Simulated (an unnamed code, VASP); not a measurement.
**Two plane-wave programs on TeW**

INCAR

```
PREC     = Accurate       # precision mode
ENCUT    = 500            # plane-wave cutoff, eV
EDIFF    = 1E-7           # SCF threshold, eV
ISMEAR   = 0              # smearing method
SIGMA    = 0.1            # smearing width, eV
LREAL    = F              # projectors in reciprocal space
LASPH    = T              # aspherical terms in the spheres
NELM     = 120            # most SCF steps
ALGO     = Normal         # electronic algorithm
ISIF     = 3              # what is computed and relaxed
LWAVE    = F              # write WAVECAR
LCHARG   = F              # write CHGCAR
GGA      = PE             # functional
IBRION   = 2              # ionic algorithm
NSW      = 100            # ionic steps
EDIFFG   = -0.01          # ionic threshold
GGA_COMPAT= F            
NELMIN   = 4
```

KPOINTS

```
regular mesh
0
Gamma
  10 10 6
```

File POSCAR:

```
TeW
1.0
    3.9075583076      0.0000000000      0.0000000000
    0.0000000000      3.9075583076      0.0000000000
    0.0000000000      0.0000000000      7.1415001212
Te W
2 2
Direct
    0.5000000000      0.0000000000      0.7260025589
    0.0000000000      0.5000000000      0.2739974411
    0.5000000000      0.5000000000      0.0000000000
    0.0000000000      0.0000000000      0.0000000000
```

Input for the unnamed code:

```yaml
crystal:
  lattice:
    - [3.9075583076, 0.0, 0.0]
    - [0.0, 3.9075583076, 0.0]
    - [0.0, 0.0, 7.1415001212]
  atoms:
    - { symbol: Te, position: [0.5, 0.0, 0.7260025589] }
    - { symbol: Te, position: [0.0, 0.5, 0.2739974411] }
    - { symbol: W, position: [0.5, 0.5, 0.0] }
    - { symbol: W, position: [0.0, 0.0, 0.0] }
basis:
  ecutwfc: 420
kpoints:
  mp_grid: { grid: [10, 10, 6] }
hamiltonian:
  xc: pbe
scf:
  occupations: { method: gaussian, width: 0.1 }
output:
  forces: true
  stress: true
  eigenvalues: true
relax:
  adjacent_minimum: "off"
  f_tol: 0.01
  max_steps: 80
  cell: { stress_tol: 0.05 }
```

Alike in both runs: task relaxation of cell and atoms; functional PBE; k mesh 10 × 10 × 6; occupations gaussian, width 0.1 eV; no spin polarisation.

|  | VASP | unnamed code |
| --- | --- | --- |
| version | VASP 6.6.1 | unnamed code |
| potentials or method | VASP PAW PBE potentials, release 64 (Te, W_sv) | scalar-relativistic, plane waves, PAW |
| plane-wave cutoff (eV) | 500 | 420 |
| valence electrons in the cell | 40 | 60 |

|  | VASP | unnamed code | unnamed code less VASP |
| --- | --- | --- | --- |
| gap on the k mesh at the Fermi level, each at its own relaxed structure (eV) | none | none | - |
| relaxed volume (Å³/atom) | 28.05 | 28.57 | +0.522 |
| relaxed length of the cell vector where the two differ most in proportion (Å) | 7.359 | 7.503 | +0.1445 |

A gap of «none» marks a metal or a gap that the smearing closes. VASP's potentials hold 40 valence electrons a cell and the unnamed code's 60, so a difference there can come from the potentials and not from the codes.

Neither program's run includes spin-orbit coupling.

Cost of the runs:

- unnamed code: 81 s of wall time on 1 thread of an Intel Xeon 6975P-C (Granite Rapids), started by `dft run input.yaml --threads 1 --pin off --max-ram 2560MiB --backend cpu --events-out ev --progress --plain --runs-dir out`.

Each run was timed once on a host shared with other jobs, which can slow it. The unnamed code's time covers its whole relaxation, of 8 steps. The unnamed code was a development build. These times show the scale of the cost.
